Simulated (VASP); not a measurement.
# GeSe (Pnma) in VASP: relaxation of cell and atoms with rev-vdW-DF2

Aim: the relaxation of cell and atoms of GeSe with rev-vdW-DF2.

Program: VASP 6.6.1. These are calculated values, not measurements. Logs are shortened: lines on timing, memory, paths and dates and some standing lists are left out, and cuts for length are marked.

**1. The cell of the first run**

The structure is orthorhombic, space group Pnma (No. 62). The conventional cell has a = 10.801 Å, b = 3.963 Å, c = 4.218 Å, α = 90.00°, β = 90.00°, γ = 90.00°. Ge (site symmetry m) has 6 Se at 2.55 to 3.32 Å and 2 Ge at 3.40 Å within 3.5 Å. Within 3.4 Å of Se (site symmetry m) lie 6 Ge at 2.55 to 3.32 Å.

**2. Relaxation of cell and atoms, rev-vdW-DF2**

INCAR reads:

```
SYSTEM = GeSe
PREC = Accurate
ENCUT = 600
EDIFF = 1E-6
ISMEAR = 0
SIGMA = 0.03
LREAL = .False.
LASPH = .True.
NELM = 80
ALGO = Normal
ISIF = 3
LWAVE = .False.
LCHARG = .False.
GGA = MK
LUSE_VDW = .True.
AGGAC = 0.0
PARAM1 = 0.1234
PARAM2 = 0.711357
ZAB_VDW = -1.8867
IBRION = 2
NSW = 90
EDIFFG = -0.01
KPAR = 2
```

KPOINTS reads:

```
regular mesh
0
Gamma
  4 8 8
  0 0 0
```

POSCAR reads:

```
GeSe
1.0
   10.8005883700      0.0000000000      0.0000000000
    0.0000000000      3.9627377700      0.0000000000
    0.0000000000      0.0000000000      4.2180931800
Ge Se
4 4
Direct
    0.1230000000      0.2500000000      0.0910000000
    0.3770000000      0.7500000000      0.5910000000
    0.6230000000      0.2500000000      0.4090000000
    0.8770000000      0.7500000000      0.9090000000
    0.3570000000      0.2500000000      0.0160000000
    0.1430000000      0.7500000000      0.5160000000
    0.8570000000      0.2500000000      0.4840000000
    0.6430000000      0.7500000000      0.9840000000
```

Potentials or basis: VASP PAW PBE potentials, release 64 (Ge_d, Se).

Run with:

```console
> cat potpaw_PBE.64/Ge_d/POTCAR potpaw_PBE.64/Se/POTCAR > POTCAR
> mpirun -np 2 vasp_std > vasp.out
```

OUTCAR:

```text
SYSTEM = GeSe
   PREC = Accurate
   ENCUT = 600
   EDIFF = 1E-6
   ISMEAR = 0
   LREAL = .False.
   LASPH = .True.
   NELM = 80
   ISIF = 3
   GGA = MK
   IBRION = 2
   NSW = 90
   EDIFFG = -0.01

 ion  position               nearest neighbor table
   1  0.123  0.250  0.091-   5 2.55   6 2.68   6 2.68
   2  0.377  0.750  0.591-   6 2.55   5 2.68   5 2.68
   3  0.623  0.250  0.409-   7 2.55   8 2.68   8 2.68
   4  0.877  0.750  0.909-   8 2.55   7 2.68   7 2.68
   5  0.357  0.250  0.016-   1 2.55   2 2.68   2 2.68
   6  0.143  0.750  0.516-   2 2.55   1 2.68   1 2.68
   7  0.857  0.250  0.484-   3 2.55   4 2.68   4 2.68
   8  0.643  0.750  0.984-   4 2.55   3 2.68   3 2.68

  LATTYP: Found a simple orthorhombic cell.
 ALAT       =     3.9627377700
 B/A-ratio  =     1.0644391390
 C/A-ratio  =     2.7255369890

  Lattice vectors:

 A1 = (   0.0000000000,   3.9627377700,   0.0000000000)
 A2 = (   0.0000000000,   0.0000000000,   4.2180931800)
 A3 = (  10.8005883700,   0.0000000000,   0.0000000000)

Analysis of symmetry for initial positions (statically):
=====================================================================
 Subroutine PRICEL returns:
 Original cell was already a primitive cell.

 Routine SETGRP: Setting up the symmetry group for a
 simple orthorhombic supercell.

 Subroutine GETGRP returns: Found  8 space group operations
 (whereof  2 operations were pure point group operations)
 out of a pool of  8 trial point group operations.

The static configuration has the point symmetry S_2 .
 The point group associated with its full space group is D_2h.

Analysis of symmetry for dynamics (positions and initial velocities):
=====================================================================
 Subroutine PRICEL returns:
 Original cell was already a primitive cell.

 Routine SETGRP: Setting up the symmetry group for a
 simple orthorhombic supercell.

 Subroutine GETGRP returns: Found  8 space group operations
 (whereof  2 operations were pure point group operations)
 out of a pool of  8 trial point group operations.

The dynamic configuration has the point symmetry S_2 .
 The point group associated with its full space group is D_2h.

 Subroutine INISYM returns: Found  8 space group operations
 (whereof  2 operations are pure point group operations),
 and found     1 'primitive' translations

----------------------------------------------------------------------------------------

                                     Primitive cell

  volume of cell :     180.5340

  direct lattice vectors                    reciprocal lattice vectors
    10.800588370  0.000000000  0.000000000     0.092587549  0.000000000  0.000000000
     0.000000000  3.962737770  0.000000000     0.000000000  0.252350788  0.000000000
     0.000000000  0.000000000  4.218093180     0.000000000  0.000000000  0.237073947

  length of vectors
    10.800588370  3.962737770  4.218093180     0.092587549  0.252350788  0.237073947

  position of ions in fractional coordinates (direct lattice)
     0.123000000  0.250000000  0.091000000
     0.377000000  0.750000000  0.591000000
     0.623000000  0.250000000  0.409000000
     0.877000000  0.750000000  0.909000000
     0.357000000  0.250000000  0.016000000
     0.143000000  0.750000000  0.516000000
     0.857000000  0.250000000  0.484000000
     0.643000000  0.750000000  0.984000000

  ion indices of the primitive-cell ions
   primitive index   ion index
                 1           1
                 2           2
                 3           3
                 4           4
                 5           5
                 6           6
                 7           7
                 8           8

----------------------------------------------------------------------------------------

 KPOINTS: regular mesh

Automatic generation of k-mesh.
 Grid dimensions read from file:
 generate k-points for:    4    8    8

 Generating k-lattice:

  Cartesian coordinates                     Fractional coordinates (reciprocal lattice)
     0.023146887  0.000000000  0.000000000     0.250000000  0.000000000  0.000000000
     0.000000000  0.031543849  0.000000000     0.000000000  0.125000000  0.000000000
     0.000000000  0.000000000  0.029634243     0.000000000  0.000000000  0.125000000

  Length of vectors
     0.023146887  0.031543849  0.029634243

  Shift w.r.t. Gamma in fractional coordinates (k-lattice)
     0.000000000  0.000000000  0.000000000

 Subroutine IBZKPT returns following result:
 ===========================================

 Found     75 irreducible k-points:

 Following reciprocal coordinates:
            Coordinates               Weight
  0.000000  0.000000  0.000000      1.000000
  0.250000  0.000000  0.000000      2.000000
  0.500000  0.000000  0.000000      1.000000
  0.000000  0.125000  0.000000      2.000000
  0.250000  0.125000  0.000000      4.000000
  0.500000  0.125000  0.000000      2.000000
[... 16 lines left out ...]
  0.250000  0.250000  0.125000      8.000000
  0.500000  0.250000  0.125000      4.000000
 [... further k-points ...]
   k-points           NKPTS =     75   k-points in BZ     NKDIM =     75   number of bands    NBANDS=     48
   number of dos      NEDOS =    301   number of ions     NIONS =      8
   total plane-waves  NPLWV = 103680
   dimension x,y,z NGX =    90 NGY =   32 NGZ =   36
   dimension x,y,z NGXF=   180 NGYF=   64 NGZF=   72
   ions per type =               4   4
   NGX,Y,Z   is equivalent  to a cutoff of  13.85, 13.42, 14.19 a.u.
   NGXF,Y,Z  is equivalent  to a cutoff of  27.71, 26.85, 28.38 a.u.
 SYSTEM =  GeSe
   PREC   = accura    normal or accurate (medium, high low for compatibility)
   ISTART =      0    job   : 0-new  1-cont  2-samecut
   ICHARG =      2    charge: 1-file 2-atom 10-const
   ISPIN  =      1    spin polarized calculation?
   LNONCOLLINEAR =      F non collinear calculations
   LSORBIT =      F    spin-orbit coupling
   LASPH  =      T    aspherical Exc in radial PAW
   ENCUT  =  600.0 eV  44.10 Ry    6.64 a.u.  21.57  7.91  8.42*2*pi/ulx,y,z
   NELM   =     80;   NELMIN=  2; NELMDL= -5     # of ELM steps
   EDIFF  = 0.1E-05   stopping-criterion for ELM
   LREAL  =      F    real-space projection
   EDIFFG = -.1E-01   stopping-criterion for IOM
   NSW    =     90    number of steps for IOM
   IBRION =      2    ionic relax: 0-MD 1-quasi-New 2-CG
   NFREE  =      1    steps in history (QN), initial steepest desc. (CG)
   ISIF   =      3    stress and relaxation
   ISYM   =      2    0-nonsym 1-usesym 2-fastsym
   POTIM  = 0.5000    time-step for ionic-motion
   TEBEG  =    0.0;   TEEND  =   0.0 temperature during run
   PSTRESS=    0.0 pullay stress
   NELECT =      80.0000    total number of electrons
   NUPDOWN=      -1.0000    fix difference up-down
   EMIN   =  10.00;   EMAX   =-10.00  energy-range for DOS
   EFERMI =   0.00;   METHOD = LEGACY
   ISMEAR =     0;   SIGMA  =   0.03  broadening in eV -4-tet -1-fermi 0-gaus
   EFERMI_NEDOS =   21; number of points for ismear=-14 and -15
   IALGO  =     38    algorithm
   IMIX   =      4    mixing-type and parameters
     AMIX     =   0.40;   BMIX     =  1.00
     AMIX_MAG =   1.60;   BMIX_MAG =  1.00
  volume/ion in A,a.u.               =      22.57       152.29
  Fermi-wavevector in a.u.,A,eV,Ry     =   1.248107  2.358580 21.194766  1.557771
  Thomas-Fermi vector in A             =   2.382209
   LORBIT       =      0    0 simple, 1 ext, 2 COOP (PROOUT), +10 PAW based schemes
   GGA     = MK    functional components
   LHFCALC =     F    Hartree Fock is set to
   AEXX    =    0.0000 exact exchange contribution
   IVDW_NL    =     1    kernel type
   BPARAM     = 6.3000
   IVDW    =     0    specifies the selected vdW correction
   LEPSILON=     F    determine dielectric tensor
   LRPA    =     F    only Hartree local field effects (RPA)
 conjugate gradient relaxation of ions
 non-spin polarized calculation
 Gauss-broadening in eV      SIGMA  =   0.03
  energy-cutoff  :      600.00
  volume of cell :      180.53
 maximum number of plane-waves:      6064
 NGX is ok and might be reduce to    90
   NGX = 43   NGY = 15   NGZ = 17

--------------------------------------- Ionic step        1  -------------------------------------------

 number of electron      80.0000006 magnetization

 Free energy of the ion-electron system (eV)
  ---------------------------------------------------
  ext. energy  EPLUGINS =         0.00000000
  ---------------------------------------------------
  free energy    TOTEN  =       -16.60938156 eV

  energy without entropy =      -16.60938156  energy(sigma->0) =      -16.60938156

------------------------ aborting loop because EDIFF is reached ----------------------------------------

  FORCE on cell =-STRESS in cart. coord.  units (eV):
  Direction    XX          YY          ZZ          XY          YZ          ZX
  --------------------------------------------------------------------------------------
  -------------------------------------------------------------------------------------
  Total        2.4322033     -0.6670414     -0.4277957      0.0000000      0.0000000      0.0000000
  in kB       21.5849747     -5.9197653     -3.7965406      0.0000000      0.0000000      0.0000000
  external PRESSURE =       3.9562230 kB  Pullay stress =       0.0000000 kB
[... 115 lines left out ...]
  energy  without entropy=      -16.6503327073  energy(sigma->0) =      -16.65033271

Total vdW correction in eV:     13.2255662

 E-fermi :   4.6068     XC(G=0): -10.0315

 val. band max:        4.4073022097   @ k =   0.0000   0.0000   0.3750
 cond. band min:       4.7341305392   @ k =   0.0000   0.0000   0.1250
 fundamental gap:      0.3268283295
 Fermi energy:         4.6067965140

 k-point     1 :       0.0000    0.0000    0.0000
  band No.  band energies     occupation
      1     -20.3377      2.00000
      2     -20.3366      2.00000
      3     -20.3359      2.00000
      4     -20.3353      2.00000
      5     -20.3352      2.00000
      6     -20.3340      2.00000
[... 1213 lines left out ...]
     47       7.6940      0.00000
     48       7.6940      0.00000

 [... further k-points ...]

[... ionic steps 4 to 24 ...]

--------------------------------------- Ionic step       25  -------------------------------------------

 number of electron      80.0000060 magnetization

------------------------ aborting loop because EDIFF is reached ----------------------------------------
[... 83 lines left out ...]
--------------------------------------- Ionic step       27  -------------------------------------------

 number of electron      80.0000069 magnetization

 Free energy of the ion-electron system (eV)
  ---------------------------------------------------
  ext. energy  EPLUGINS =         0.00000000
  ---------------------------------------------------
  free energy    TOTEN  =       -16.69758886 eV

  energy without entropy =      -16.69758886  energy(sigma->0) =      -16.69758886

 E-fermi :   4.1677     XC(G=0):  -9.8863

 val. band max:        4.0266824907   @ k =   0.0000   0.0000   0.3750
 cond. band min:       4.7020559358   @ k =   0.0000   0.0000   0.0000
 fundamental gap:      0.6753734451
 Fermi energy:         4.1676787037

 k-point     1 :       0.0000    0.0000    0.0000
  band No.  band energies     occupation
      1     -20.5622      2.00000
      2     -20.5602      2.00000
      3     -20.5593      2.00000
      4     -20.5581      2.00000
      5     -20.5580      2.00000
      6     -20.5580      2.00000
[... 1213 lines left out ...]
     47       7.3486      0.00000
     48       7.3486      0.00000

 [... further k-points ...]

------------------------ aborting loop because EDIFF is reached ----------------------------------------

  FORCE on cell =-STRESS in cart. coord.  units (eV):
  Direction    XX          YY          ZZ          XY          YZ          ZX
  --------------------------------------------------------------------------------------
  -------------------------------------------------------------------------------------
  Total       -0.0093208      0.0113127     -0.0758187      0.0000000     -0.0000000      0.0000000
  in kB       -0.0794750      0.0964595     -0.6464814      0.0000000     -0.0000000      0.0000000
  external PRESSURE =      -0.2098323 kB  Pullay stress =       0.0000000 kB
[... 27 lines left out ...]
  energy  without entropy=      -16.6975888564  energy(sigma->0) =      -16.69758886

Total vdW correction in eV:     13.3823137

 reached required accuracy - stopping structural energy minimisation
```

Run time: 74 min. Hardware: 2 MPI ranks of Intel Xeon 6975P-C (Granite Rapids), shared host; peak memory 1.2 GiB.

Results:

```yaml
Free_energy: -16.6976 eV
Relaxed_volume: 23.49 Å³/atom
Relaxed_cell: a = 10.977 Å, b = 3.883 Å, c = 4.408 Å, α = 90.00°, β = 90.00°, γ = 90.00°
Space_group_after_relaxing_to_0.1_Å: Pnma (No. 62)
Energy_gained_by_relaxing: 11.0 meV/atom
Ionic_steps: 27
Pressure_after_relaxing: 0.0 GPa
Largest_force_after_relaxing: 0.006 eV/Å
Band_gap_on_the_k_mesh: 0.68 eV (least direct gap 0.87 eV)
```

Forces in eV/Å, atoms in the order of the input:
```
Ge   0.004  0.000  0.003
Ge  -0.004  0.000  0.003
Ge   0.004  0.000 -0.003
Ge  -0.004  0.000 -0.003
Se  -0.002  0.000  0.006
Se   0.002  0.000  0.006
Se  -0.002  0.000 -0.006
Se   0.002  0.000 -0.006
```

The path:
| step | energy change (eV) | largest force (eV/Å) | pressure (GPa) | volume (Å³) |
| --- | --- | --- | --- | --- |
| 1 | 0.0000 | 0.2773 | 0.40 | 180.53 |
| 2 | -0.0389 | 0.2097 | 0.06 | 181.97 |
| 3 | -0.0410 | 0.2121 | 0.02 | 182.40 |
| 4 | -0.0572 | 0.1293 | 0.26 | 182.91 |
| 5 | -0.0665 | 0.1219 | 0.94 | 184.28 |
| 6 | -0.0693 | 0.0478 | 0.63 | 183.83 |
| 7 | -0.0798 | 0.0091 | -0.09 | 187.35 |
| 8 | -0.0799 | 0.0120 | -0.14 | 187.63 |
| 9 | -0.0830 | 0.0184 | -0.08 | 187.72 |
| 10 | -0.0851 | 0.0288 | 0.00 | 187.83 |
| 11 | -0.0852 | 0.0334 | 0.05 | 187.87 |
| 12 | -0.0856 | 0.0271 | -0.06 | 188.26 |
| 13 | -0.0857 | 0.0259 | -0.12 | 188.48 |
| 14 | -0.0859 | 0.0236 | -0.09 | 188.46 |
| 15 | -0.0865 | 0.0196 | -0.10 | 188.40 |
| 16 | -0.0870 | 0.0286 | 0.03 | 188.26 |
| 17 | -0.0872 | 0.0217 | 0.00 | 188.33 |
| 18 | -0.0876 | 0.0201 | -0.10 | 188.54 |
| 19 | -0.0879 | 0.0165 | -0.05 | 188.28 |
| 20 | -0.0880 | 0.0152 | 0.01 | 188.14 |
| 21 | -0.0881 | 0.0152 | 0.05 | 187.85 |
| 22 | -0.0881 | 0.0148 | 0.00 | 187.95 |
| 23 | -0.0881 | 0.0151 | 0.06 | 187.88 |
| 24 | -0.0881 | 0.0149 | 0.01 | 187.92 |
| 25 | -0.0881 | 0.0150 | 0.04 | 187.90 |
| 26 | -0.0882 | 0.0105 | 0.01 | 187.90 |
| 27 | -0.0882 | 0.0059 | -0.02 | 187.90 |

Final structure:
```yaml
crystal:
  lattice:
    - [10.97745, 0.00000, 0.00000]
    - [0.00000, 3.88303, 0.00000]
    - [0.00000, 0.00000, 4.40817]
  atoms:
    - { symbol: Ge, position: [0.12279, 0.25000, 0.11110] }
    - { symbol: Ge, position: [0.37721, 0.75000, 0.61110] }
    - { symbol: Ge, position: [0.62279, 0.25000, 0.38890] }
    - { symbol: Ge, position: [0.87721, 0.75000, 0.88890] }
    - { symbol: Se, position: [0.35459, 0.25000, 0.00228] }
    - { symbol: Se, position: [0.14541, 0.75000, 0.50228] }
    - { symbol: Se, position: [0.85459, 0.25000, 0.49772] }
    - { symbol: Se, position: [0.64541, 0.75000, 0.99772] }
```

Caveat: the PAW data sets were made with another functional, which shifts forces and pressure a little. A k mesh can miss the band edges.
